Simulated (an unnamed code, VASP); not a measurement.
**SiC in VASP and in the unnamed code**

The input POSCAR:

```
SiC
1.0
    3.1620000000      0.0000000000      0.0000000000
   -1.5810000000      2.7383723268      0.0000000000
    0.0000000000      0.0000000000     28.0000000000
C Si
1 1
Direct
    0.3333333333      0.6666666667      0.5076607143
    0.6666666667      0.3333333333      0.4923392857
```

INCAR.step1

```
SYSTEM = SiC
ALGO = Normal
DIPOL = 0.5 0.5 0.500
EDIFF = 1E-5
ENCUT = 580
GGA = PE
GGA_COMPAT = .False.
IDIPOL = 3
ISMEAR = 0
LASPH = .True.
LCHARG = .False.
LDIPOL = .True.
LREAL = .False.
LWAVE = .True.
NBANDS = 11
NELM = 120
NELMDL = -8
PREC = Accurate
SIGMA = 0.02
```

File INCAR.step2:

```
SYSTEM = SiC
ALGO = Normal
DIPOL = 0.5 0.5 0.500
EDIFF = 1E-6
ENCUT = 580
GGA_COMPAT = .False.
IDIPOL = 3
ISIF = 2
ISMEAR = 0
ISTART = 1
LASPH = .True.
LCHARG = .False.
LDIPOL = .True.
LMIXTAU = .True.
LREAL = .False.
LWAVE = .False.
METAGGA = R2SCAN
NBANDS = 11
NELM = 120
PREC = Accurate
SIGMA = 0.02
```

Contents of KPOINTS:

```
k-points
0
Gamma
  9 9 1
  0 0 0
```

Input for the unnamed code:

```yaml
crystal:
  lattice:
    - [3.162, 0.0, 0.0]
    - [-1.581, 2.7383723268, 0.0]
    - [0.0, 0.0, 28.0]
  atoms:
    - { symbol: C, position: [0.3333333333, 0.6666666667, 0.5076607143] }
    - { symbol: Si, position: [0.6666666667, 0.3333333333, 0.4923392857] }
  periodic: [true, true, false]
basis:
  ecutwfc: 500
kpoints:
  mp_grid: { grid: [9, 9, 1] }
hamiltonian:
  xc: r2scan
scf:
  occupations: { method: gaussian, width: 0.02 }
output:
  forces: true
  stress: true
  eigenvalues: true
```

Alike in both runs: task single point; functional r2SCAN; k mesh 9 × 9 × 1; occupations gaussian, width 0.02 eV; no spin polarisation.

```csv
,VASP,unnamed code
version,VASP 6.6.1,unnamed code
potentials or method,"VASP PAW PBE potentials, release 64 (C, Si), cutoff 580 eV","scalar-relativistic, plane waves, PAW"
valence electrons in the cell,8,8
```

|  | VASP | unnamed code | unnamed code less VASP |
| --- | --- | --- | --- |
| gap on the k mesh at the Fermi level (eV) | 1.77 | 1.79 | +0.013 |
| least direct gap on the mesh (eV) | 1.77 | 1.79 | +0.013 |
| rms of the force components (eV/Å) | 1.587 | 1.580 | -0.0070 |

VASP's potentials were made for PBE, not for r2SCAN. Atom by atom the forces differ by 0.007 eV/Å (rms over components). With one functional, cell and mesh, what is left measures potentials, basis and numerics.

Run times:

- unnamed code: 12 s of wall time on 1 thread of an Arm Neoverse V1, started by `dft run input.yaml --threads 1 --pin off --max-ram 3072MiB --backend cpu --events-out ev --progress --plain --runs-dir out`.

Each run was timed once on a shared host, so it is rough. A time includes anything else that the run computed. The unnamed code was a development build.
